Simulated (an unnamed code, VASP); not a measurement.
Ti3O4: VASP beside the unnamed code

```
Ti O
1.0
     3.14584   -4.35278    0.00000
     3.14584    4.35278    0.00000
     0.00000    0.00000    2.96903
Ti O
3 4
Direct
  0.00000 0.00000 0.50000
  0.50000 0.00000 0.00000
  0.00000 0.50000 0.00000
  0.76278 0.76278 0.00000
  0.25888 0.74112 0.50000
  0.23722 0.23722 0.00000
  0.74112 0.25888 0.50000
```

Change from the starting cell: strain +0.080 along x and y, +0.000 along z, atoms carried along.

Alike in both runs: task single point; functional PBEsol; k mesh 8 × 8 × 14; occupations gaussian, width 0.15 eV; no spin polarisation.

|  | VASP | unnamed code |
| --- | --- | --- |
| version | VASP 6.6.1 | unnamed code |
| potentials or method | VASP PAW PBE potentials, release 64 (Ti_sv, O) | scalar-relativistic, plane waves, PAW |
| plane-wave cutoff (eV) | 520 | 420 |
| valence electrons in the cell | 60 | 60 |

```tsv
	VASP	unnamed code	unnamed code less VASP
gap on the k mesh at the Fermi level (eV)	none	none	-
pressure (GPa)	-25.3	-25.8	-0.46
traceless stress, the component that is largest in VASP (GPa)	8.67	8.59	-0.079
rms of the force components (eV/Å)	0.524	0.533	+0.0088
```

VASP's potentials were made for PBE, not for PBEsol. Atom by atom the forces differ by 0.009 eV/Å (rms over components). A gap of «none» marks a metal or a gap that the smearing closes.

Cost of the runs:

|  | VASP | unnamed code |
| --- | --- | --- |
| wall time | not given | 28 s |
| run on | 1 core | 2 threads |
| processor | Intel Xeon 8259CL | Intel Xeon at 2.5 GHz (Skylake/Cascade Lake) |
| launch command | `mpirun -np 1 vasp_std > vasp.out` | `dft run input.yaml --threads 2 --pin off --max-ram 5120MiB --backend cpu --events-out ev --progress --plain --runs-dir out` |

Each run was timed once on a host shared with other jobs, which can slow it. A time includes anything else that the run computed. The unnamed code was a development build. These times show the scale of the cost.
